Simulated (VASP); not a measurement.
# MgO (I4/mmm) in VASP: relaxation of the atoms with PBEsol

Aim: the relaxation of the atoms of MgO with PBEsol.

Program: VASP 6.6.1. These are calculated values, not measurements. Logs are shortened: lines on timing, memory, paths and dates and some standing lists are left out, and cuts for length are marked.

**1. The cell of the first run**

It takes space group I4/mmm (No. 139, tetragonal). The conventional cell has a = 3.010 Å, b = 3.010 Å, c = 4.190 Å, α = 90.00°, β = 90.00°, γ = 90.00°. Within 2.8 Å of Mg (site symmetry 4/mmm) lie 6 O at 2.09 to 2.13 Å. O (site symmetry 4/mmm) has 6 Mg at 2.09 to 2.13 Å within 2.8 Å.

**2. Relaxation of the atoms, PBEsol (strained cell)**

INCAR

```
SYSTEM = MgO
PREC = Accurate
ENCUT = 520
EDIFF = 1E-7
ISMEAR = 0
SIGMA = 0.02
LREAL = .False.
LASPH = .True.
NELM = 120
ALGO = Normal
ISIF = 2
LWAVE = .False.
LCHARG = .False.
GGA = PS
IBRION = 2
NSW = 60
EDIFFG = -0.002
GGA_COMPAT = .False.
NELMIN = 4
```

KPOINTS

```
Automatic mesh
0
Gamma
  8 8 8
  0 0 0
```

POSCAR

```
MgO
1.0
    0.0000000000      2.1284518581      2.0949934257
    2.1284518581      0.0000000000      2.0949934257
    2.1284518581      2.1284518581      0.0000000000
Mg O
1 1
Direct
    0.0000000000      0.0000000000      0.0000000000
    0.5000000000      0.5000000000      0.5000000000
```

Potentials or basis: VASP PAW PBE potentials, release 64 (Mg, O).

Command:

```bash
> cat potpaw_PBE.64/Mg/POTCAR potpaw_PBE.64/O/POTCAR > POTCAR
> mpirun -np 1 vasp_std > vasp.out
```

OUTCAR:

```text
SYSTEM = MgO
   PREC = Accurate
   ENCUT = 520
   EDIFF = 1E-7
   ISMEAR = 0
   LREAL = .False.
   LASPH = .True.
   NELM = 120
   ISIF = 2
   GGA = PS
   IBRION = 2
   NSW = 60
   EDIFFG = -0.002
   NELMIN = 4

 ion  position               nearest neighbor table
   1  0.000  0.000  0.000-   2 2.09   2 2.09   2 2.13   2 2.13   2 2.13   2 2.13
   2  0.500  0.500  0.500-   1 2.09   1 2.09   1 2.13   1 2.13   1 2.13   1 2.13

  LATTYP: Found a body centered tetragonal cell.
 ALAT       =     3.0100854846
 C/A-ratio  =     1.3919826772

  Lattice vectors:

 A1 = (   0.0000000000,  -2.1284518581,  -2.0949934257)
 A2 = (   0.0000000000,   2.1284518581,  -2.0949934257)
 A3 = (   2.1284518581,   0.0000000000,   2.0949934257)

Analysis of symmetry for initial positions (statically):
=====================================================================
 Subroutine PRICEL returns:
 Original cell was already a primitive cell.

 Routine SETGRP: Setting up the symmetry group for a
 body centered tetragonal supercell.

 Subroutine GETGRP returns: Found 16 space group operations
 (whereof 16 operations were pure point group operations)
 out of a pool of 16 trial point group operations.

The static configuration has the point symmetry D_4h.

Analysis of symmetry for dynamics (positions and initial velocities):
=====================================================================
 Subroutine PRICEL returns:
 Original cell was already a primitive cell.

 Routine SETGRP: Setting up the symmetry group for a
 body centered tetragonal supercell.

 Subroutine GETGRP returns: Found 16 space group operations
 (whereof 16 operations were pure point group operations)
 out of a pool of 16 trial point group operations.

The dynamic configuration has the point symmetry D_4h.

 Subroutine INISYM returns: Found 16 space group operations
 (whereof 16 operations are pure point group operations),
 and found     1 'primitive' translations

----------------------------------------------------------------------------------------

                                     Primitive cell

  volume of cell :      18.9819

  direct lattice vectors                    reciprocal lattice vectors
     0.000000000  2.128451858  2.094993426    -0.234912525  0.234912525  0.238664233
     2.128451858  0.000000000  2.094993426     0.234912525 -0.234912525  0.238664233
     2.128451858  2.128451858  0.000000000     0.234912525  0.234912525 -0.238664233

  length of vectors
     2.986520512  2.986520512  3.010085485     0.409057948  0.409057948  0.409057948

  position of ions in fractional coordinates (direct lattice)
     0.000000000  0.000000000  0.000000000
     0.500000000  0.500000000  0.500000000

  ion indices of the primitive-cell ions
   primitive index   ion index
                 1           1
                 2           2

----------------------------------------------------------------------------------------

 KPOINTS: Automatic mesh

Automatic generation of k-mesh.
 Grid dimensions read from file:
 generate k-points for:    8    8    8

 Generating k-lattice:

  Cartesian coordinates                     Fractional coordinates (reciprocal lattice)
    -0.029364066  0.029364066  0.029833029     0.125000000  0.000000000  0.000000000
     0.029364066 -0.029364066  0.029833029     0.000000000  0.125000000  0.000000000
     0.029364066  0.029364066 -0.029833029     0.000000000  0.000000000  0.125000000

  Length of vectors
     0.051132244  0.051132244  0.051132244

  Shift w.r.t. Gamma in fractional coordinates (k-lattice)
     0.000000000  0.000000000  0.000000000

 Subroutine IBZKPT returns following result:
 ===========================================

 Found     59 irreducible k-points:

 Following reciprocal coordinates:
            Coordinates               Weight
  0.000000  0.000000  0.000000      1.000000
  0.125000 -0.000000  0.000000      8.000000
  0.250000 -0.000000  0.000000      8.000000
  0.375000 -0.000000  0.000000      8.000000
  0.500000 -0.000000  0.000000      4.000000
  0.125000  0.125000  0.000000      2.000000
[... 16 lines left out ...]
  0.250000  0.000000  0.125000     16.000000
  0.375000 -0.000000  0.125000     16.000000
 [... further k-points ...]
   k-points           NKPTS =     59   k-points in BZ     NKDIM =     59   number of bands    NBANDS=      8
   number of dos      NEDOS =    301   number of ions     NIONS =      2
   total plane-waves  NPLWV =  13824
   dimension x,y,z NGX =    24 NGY =   24 NGZ =   24
   dimension x,y,z NGXF=    48 NGYF=   48 NGZF=   48
   ions per type =               1   1
   NGX,Y,Z   is equivalent  to a cutoff of  13.36, 13.36, 13.26 a.u.
   NGXF,Y,Z  is equivalent  to a cutoff of  26.72, 26.72, 26.51 a.u.
 SYSTEM =  MgO
   PREC   = accura    normal or accurate (medium, high low for compatibility)
   ISTART =      0    job   : 0-new  1-cont  2-samecut
   ICHARG =      2    charge: 1-file 2-atom 10-const
   ISPIN  =      1    spin polarized calculation?
   LNONCOLLINEAR =      F non collinear calculations
   LSORBIT =      F    spin-orbit coupling
   LASPH  =      T    aspherical Exc in radial PAW
   ENCUT  =  520.0 eV  38.22 Ry    6.18 a.u.   5.55  5.55  5.60*2*pi/ulx,y,z
   NELM   =    120;   NELMIN=  4; NELMDL= -5     # of ELM steps
   EDIFF  = 0.1E-06   stopping-criterion for ELM
   LREAL  =      F    real-space projection
   EDIFFG = -.2E-02   stopping-criterion for IOM
   NSW    =     60    number of steps for IOM
   IBRION =      2    ionic relax: 0-MD 1-quasi-New 2-CG
   NFREE  =      1    steps in history (QN), initial steepest desc. (CG)
   ISIF   =      2    stress and relaxation
   ISYM   =      2    0-nonsym 1-usesym 2-fastsym
   POTIM  = 0.5000    time-step for ionic-motion
   TEBEG  =    0.0;   TEEND  =   0.0 temperature during run
   PSTRESS=    0.0 pullay stress
   NELECT =       8.0000    total number of electrons
   NUPDOWN=      -1.0000    fix difference up-down
   EMIN   =  10.00;   EMAX   =-10.00  energy-range for DOS
   EFERMI =   0.00;   METHOD = LEGACY
   ISMEAR =     0;   SIGMA  =   0.02  broadening in eV -4-tet -1-fermi 0-gaus
   EFERMI_NEDOS =   21; number of points for ismear=-14 and -15
   IALGO  =     38    algorithm
   IMIX   =      4    mixing-type and parameters
     AMIX     =   0.40;   BMIX     =  1.00
     AMIX_MAG =   1.60;   BMIX_MAG =  1.00
  volume/ion in A,a.u.               =       9.49        64.05
  Fermi-wavevector in a.u.,A,eV,Ry     =   1.227415  2.319478 20.497820  1.506547
  Thomas-Fermi vector in A             =   2.362379
   LORBIT       =      0    0 simple, 1 ext, 2 COOP (PROOUT), +10 PAW based schemes
   GGA     = PS    functional components
   LHFCALC =     F    Hartree Fock is set to
   AEXX    =    0.0000 exact exchange contribution
   IVDW    =     0    specifies the selected vdW correction
   LEPSILON=     F    determine dielectric tensor
   LRPA    =     F    only Hartree local field effects (RPA)
 conjugate gradient relaxation of ions
 non-spin polarized calculation
 Gauss-broadening in eV      SIGMA  =   0.02
  energy-cutoff  :      520.00
  volume of cell :       18.98
 maximum number of plane-waves:       531
 NGX is ok and might be reduce to    24

 number of electron       8.0000005 magnetization

 Free energy of the ion-electron system (eV)
  ---------------------------------------------------
  ext. energy  EPLUGINS =         0.00000000
  ---------------------------------------------------
  free energy    TOTEN  =       -12.50812957 eV

  energy without entropy =      -12.50812957  energy(sigma->0) =      -12.50812957

 E-fermi :   3.1371     XC(G=0): -11.2332

 val. band max:        2.9603167758   @ k =   0.0000   0.0000   0.0000
 cond. band min:       7.4290200089   @ k =   0.0000   0.0000   0.0000
 fundamental gap:      4.4687032331
 Fermi energy:         3.1370521082

 k-point     1 :       0.0000    0.0000    0.0000
  band No.  band energies     occupation
      1     -14.1759      2.00000
      2       2.9238      2.00000
      3       2.9603      2.00000
      4       2.9603      2.00000
      5       7.4290      0.00000
      6      18.4398      0.00000
      7      18.4398      0.00000
      8      18.6056      0.00000

 k-point     2 :       0.1250   -0.0000    0.0000
  band No.  band energies     occupation
      1     -14.0140      2.00000
      2       1.9829      2.00000
      3       2.8391      2.00000
      4       2.8536      2.00000
      5       8.3520      0.00000
      6      16.8072      0.00000
      7      18.7827      0.00000
      8      18.9095      0.00000

 k-point     3 :       0.2500   -0.0000    0.0000
  band No.  band energies     occupation
      1     -13.5932      2.00000
      2       0.2822      2.00000
      3       2.6082      2.00000
      4       2.6145      2.00000
      5       9.7923      0.00000
      6      15.2616      0.00000
      7      19.1995      0.00000
      8      19.4425      0.00000

 k-point     4 :       0.3750   -0.0000    0.0000
  band No.  band energies     occupation
      1     -13.1188      2.00000
      2      -1.1160      2.00000
      3       2.3780      2.00000
      4       2.4028      2.00000
      5      10.4984      0.00000
      6      15.0533      0.00000
      7      18.9674      0.00000
      8      19.3101      0.00000

 k-point     5 :       0.5000   -0.0000    0.0000
  band No.  band energies     occupation
      1     -12.9016      2.00000
      2      -1.6615      2.00000
      3       2.2865      2.00000
      4       2.3184      2.00000
      5      10.5926      0.00000
      6      15.2725      0.00000
      7      18.7893      0.00000
      8      19.1484      0.00000
[... 177 lines left out ...]
 k-point    22 :       0.1250    0.0000    0.1250
  band No.  band energies     occupation
      1     -13.9653      2.00000
      2       1.9129      2.00000
      3       2.6917      2.00000
      4       2.7407      2.00000
      5       8.6512      0.00000
      6      16.3073      0.00000
      7      18.9841      0.00000
      8      19.0687      0.00000

 k-point    23 :       0.2500    0.0000    0.1250
  band No.  band energies     occupation
      1     -13.6384      2.00000
      2       0.6845      2.00000
      3       2.4500      2.00000
      4       2.4888      2.00000
      5       9.9430      0.00000
      6      14.9945      0.00000
      7      18.9651      0.00000
      8      19.5389      0.00000

 k-point    24 :       0.3750   -0.0000    0.1250
  band No.  band energies     occupation
      1     -13.1838      2.00000
      2      -0.6364      2.00000
      3       2.0902      2.00000
      4       2.2673      2.00000
      5      10.9980      0.00000
      6      14.6420      0.00000
      7      17.9667      0.00000
      8      19.6272      0.00000

 [... further k-points ...]

------------------------ aborting loop because EDIFF is reached ----------------------------------------

  FORCE on cell =-STRESS in cart. coord.  units (eV):
  Direction    XX          YY          ZZ          XY          YZ          ZX
  --------------------------------------------------------------------------------------
  -------------------------------------------------------------------------------------
  Total       -0.4347872     -0.4347872     -0.0724048      0.0000000      0.0000000     -0.0000000
  in kB      -36.6983881    -36.6983881     -6.1113547      0.0000000      0.0000000     -0.0000000
  external PRESSURE =     -26.5027103 kB  Pullay stress =       0.0000000 kB

 VOLUME and BASIS-vectors are now :
 -----------------------------------------------------------------------------
  energy-cutoff  :      520.00
  volume of cell :       18.98
      direct lattice vectors                 reciprocal lattice vectors
     0.000000000  2.128451858  2.094993426    -0.234912525  0.234912525  0.238664233
     2.128451858  0.000000000  2.094993426     0.234912525 -0.234912525  0.238664233
     2.128451858  2.128451858  0.000000000     0.234912525  0.234912525 -0.238664233

 POSITION                                       TOTAL-FORCE (eV/Angst)
 -----------------------------------------------------------------------------------
      0.00000      0.00000      0.00000        -0.000000     -0.000000     -0.000000
      2.12845      2.12845      2.09499         0.000000      0.000000      0.000000
 -----------------------------------------------------------------------------------
    total drift:                               -0.000000     -0.000000      0.000000

  FREE ENERGIE OF THE ION-ELECTRON SYSTEM (eV)
  ---------------------------------------------------
  free  energy   TOTEN  =       -12.5081295748 eV

  energy  without entropy=      -12.5081295748  energy(sigma->0) =      -12.50812957

 reached required accuracy - stopping structural energy minimisation
```

Run time: 11 s. Hardware: 1 thread of Intel Xeon (Emerald Rapids), shared host; peak memory 0.14 GiB.

Results:

| Item | Value |
| --- | --- |
| Free energy | -12.5081 eV |
| Pressure after relaxing | -2.7 GPa |
| Band gap on the k mesh | 4.47 eV |

Stress tensor (GPa, compression positive):
```
-3.67  0.00  0.00
 0.00 -3.67  0.00
 0.00  0.00 -0.61
```

Final structure:
```
Mg O
1.0
     0.00000    2.12845    2.09499
     2.12845    0.00000    2.09499
     2.12845    2.12845    0.00000
Mg O
1 1
Direct
  0.00000 0.00000 0.00000
  0.50000 0.50000 0.50000
```

Levels at points of the mesh, in eV from the valence-band top:
| k point | band 1 | band 2 | band 3 | band 4 | band 5 | band 6 | band 7 | band 8 |
| --- | --- | --- | --- | --- | --- | --- | --- | --- |
| (0.00, 0.00, 0.00) | -17.14 | -0.04 | 0.00 | 0.00 | 4.47 | 15.48 | 15.48 | 15.65 |
| (0.50, 0.00, 0.00) | -15.86 | -4.62 | -0.67 | -0.64 | 7.63 | 12.31 | 15.83 | 16.19 |
| (0.50, 0.50, 0.00) | -15.57 | -4.05 | -1.40 | -1.40 | 8.78 | 9.69 | 12.93 | 18.47 |
| (0.50, 0.00, 0.50) | -15.62 | -4.11 | -1.38 | -1.28 | 8.95 | 9.70 | 12.72 | 18.50 |

Caveat: the cell differs from its parent crystal (strained cell); the PAW data sets were made with another functional, which shifts forces and pressure a little.
